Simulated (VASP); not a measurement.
Here is a VASP 6.6.1 calculation.

Contents of INCAR:

```
PREC = Accurate ; ENCUT = 500
EDIFF = 1E-6 ; ISMEAR = -1
SIGMA = 0.1 ; LREAL = False
LASPH = True ; NELM = 120
ALGO = Normal ; ISIF = 2
LWAVE = False ; LCHARG = True
GGA = CA ; LELF = True
LVHAR = True ; NBANDS = 17
GGA_COMPAT = False
```

File KPOINTS:

```
regular mesh
0
Gamma
  6 6 6
```

File POSCAR:

```
PbS
1.0
    4.1611478674      0.0000000000      0.0000000000
   -2.0805739286      3.6036597587      0.0000000000
    0.0000000000      0.0000000000      3.8543492034
Pb S
1 1
Direct
    0.0000000000      0.0000000000      0.0000000000
    0.6666666667      0.3333333333      0.5000000000
```

Potentials or basis: VASP PAW LDA potentials, release 64 (Pb_d, S).

Command:

```bash
$ cat potpaw_LDA.64/Pb_d/POTCAR potpaw_LDA.64/S/POTCAR > POTCAR
$ mpirun -np 1 vasp_std > vasp.out
```

Predict the pressure.

-6.4 GPa.

Estimate the band gap on the k mesh.

zero (bands 10 and 11 overlap by 0.35 eV).

Stress tensor (GPa, compression positive):
```
-6.05  0.00  0.00
 0.00 -6.05  0.00
 0.00  0.00 -7.23
```

Caveat: the cell stands under tension; semilocal functionals underestimate gaps, and a narrow one can read as zero; spin-orbit coupling is left out, which moves the levels of the heavy elements.

Run time: the LDA single point behind this (2 atoms in its input) took 30 s (wall time) on one MPI rank of Intel Xeon Platinum 8259CL (Skylake/Cascade Lake). The host was shared, so the time is rough.
